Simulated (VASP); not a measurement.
Wanted: the native input for a VASP 6.6.1 run.

```yaml
Task: single point
Functional: PBE
Potentials_or_basis: VASP PAW PBE potentials, release 64 (Zr_sv, S)
Cutoff: 520 eV
k_mesh: 6 × 6 × 1
Occupations: gaussian, width 0.1 eV
Spin: no spin polarisation
Dipole_correction: no
Further_INCAR_settings: ALGO = Normal; EDIFF = 1e-06; NBANDS = 39
```

The structure of Zr2S lies in POSCAR:

```
Zr2S
1.0
    2.8758772300      0.0000000000      0.0000000000
   -1.4379386100      2.4905827400      0.0000000000
    0.0000000000      0.0000000000     21.3836010600
Zr S
4 2
Direct
    0.3333333300      0.6666666700      0.2968161100
    0.6666666700      0.3333333300      0.5714418300
    0.3333333300      0.6666666700      0.4285581700
    0.6666666700      0.3333333300      0.7031838900
    0.3333333300      0.6666666700      0.6373175400
    0.6666666700      0.3333333300      0.3626824600
```

The cell was built from a structure type or drawn by symmetry, and may not be a known phase.

One way to write it, as run:

INCAR

```
ALGO = Normal
EDIFF = 1E-6
ENCUT = 520
GGA = PE
ISIF = 2
ISMEAR = 0
LASPH = True
LCHARG = True
LELF = True
LREAL = False
LVHAR = True
LWAVE = False
NBANDS = 39
NELM = 80
PREC = Accurate
SIGMA = 0.1
```

KPOINTS

```
k-points
0
Gamma
  6 6 1
```

Potentials or basis: VASP PAW PBE potentials, release 64 (Zr_sv, S).

Launch:

```console
$ cat potpaw_PBE.64/Zr_sv/POTCAR potpaw_PBE.64/S/POTCAR > POTCAR
$ mpirun -np 1 vasp_std > vasp.out
```

Results of the run:

```yaml
Largest_force: 12.559 eV/Å
Band_gap_on_the_k_mesh: zero (bands 30 and 31 overlap by 1.93 eV)
```

Caveat: the k points lie up to 0.42 Å⁻¹ apart, too coarse for converged energies and pressures of a metal.

Run time: 2.7 min on 1 thread of Intel Xeon 8259CL, with other jobs on the host, peak memory 0.3 GiB.
